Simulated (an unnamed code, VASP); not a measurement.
**Sb: VASP beside the unnamed code**

```
CELL_PARAMETERS angstrom
3.57840 0.00000 0.00000
-1.78920 3.09898 0.00000
0.00000 0.00000 11.54104
ATOMIC_POSITIONS crystal
Sb 0.00000 0.00000 0.00000
Sb 0.00000 0.00000 0.50000
Sb 0.33333 0.66667 0.75000
Sb 0.66667 0.33333 0.25000
```

Alike in both runs: task relaxation of cell and atoms; functional r2SCAN; k mesh 6 × 6 × 2; occupations gaussian, width 0.1 eV; no spin polarisation.

|  | VASP | unnamed code |
| --- | --- | --- |
| version | VASP 6.6.1 | unnamed code |
| potentials or method | VASP PAW PBE potentials, release 64 (Sb) | scalar-relativistic, plane waves, PAW |
| plane-wave cutoff (eV) | 600 | 500 |
| valence electrons in the cell | 20 | 60 |

The unnamed code gave:

- gap on the k mesh at the Fermi level, each at its own relaxed structure (eV): none
- relaxed volume (Å³/atom): 27.09
- relaxed length of the cell vector where the two differ most in proportion (Å): 11.293

Problem. Estimate VASP's values.

Solution. gap on the k mesh at the Fermi level, each at its own relaxed structure (eV): none; relaxed volume (Å³/atom): 27.10; relaxed length of the cell vector where the two differ most in proportion (Å): 11.279.

VASP's potentials were made for PBE, not for r2SCAN. A gap of «none» marks a metal or a gap that the smearing closes. VASP's potentials hold 20 valence electrons a cell and the unnamed code's 60, so a difference there can come from the potentials and not from the codes.

Spin-orbit coupling is off throughout. Noted on VASP's run: the volume moved by over 15 %.
